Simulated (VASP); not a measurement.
Input of a VASP 6.6.1 run:

File INCAR:

```
  ALGO = Normal
  EDIFF = 1E-6
  EDIFFG = -0.01
  ENCUT = 600
  GGA = PE
  IBRION = 2
  ISIF = 3
  ISMEAR = 0
  LASPH = T
  LCHARG = F
  LREAL = F
  LWAVE = F
  NELM = 100
  NSW = 100
  PREC = Accurate
  SIGMA = 0.1
```

The input KPOINTS:

```
k-points
0
Gamma
  10 10 10
```

Contents of POSCAR:

```
BeAs4Ru
1.0
    0.0000000000      3.7741659023      3.7741659023
    3.7741659023      0.0000000000      3.7741659023
    3.7741659023      3.7741659023      0.0000000000
Be As Ru
1 4 1
Direct
    0.2500000000      0.2500000000      0.2500000000
    0.6239244051      0.6239244051      0.1282267848
    0.6239244051      0.1282267848      0.6239244051
    0.1282267848      0.6239244051      0.6239244051
    0.6239244051      0.6239244051      0.6239244051
    0.0000000000      0.0000000000      0.0000000000
```

Potentials or basis: VASP PAW PBE potentials, release 64 (Be, As, Ru_pv).

The run is started by

```bash
$ cat potpaw_PBE.64/Be/POTCAR potpaw_PBE.64/As/POTCAR potpaw_PBE.64/Ru_pv/POTCAR > POTCAR
$ mpirun -np 1 vasp_std > vasp.out
```

**Question.** What does it give for the relaxed volume?

**Answer.** 17.96 Å³/atom.

**Question.** What does it give for the space group after relaxing (to 0.1 Å)?

**Answer.** F-43m (No. 216).

**Question.** What does it give for the band gap on the k mesh?

**Answer.** Zero (bands 18 and 19 overlap by 0.97 eV).

**Question.** Predict the relaxed cell.

**Answer.** a = 5.342 Å, b = 5.342 Å, c = 5.342 Å, α = 60.00°, β = 60.00°, γ = 60.00°.

Final structure:
```
Be As Ru
1.0
     0.00000    3.77702    3.77702
     3.77702    0.00000    3.77702
     3.77702    3.77702    0.00000
Be As Ru
1 4 1
Cartesian
  1.8885 1.8885 1.8885
  2.8396 2.8396 4.7144
  2.8396 4.7144 2.8396
  4.7144 2.8396 2.8396
  4.7144 4.7144 4.7144
  0.0000 0.0000 0.0000
```

The PBE cell relaxation behind this (6 atoms in its input) took 4.3 min (wall time) on one MPI rank of Intel Xeon 6975P-C (Granite Rapids). The host was shared with other jobs, which can slow a run.
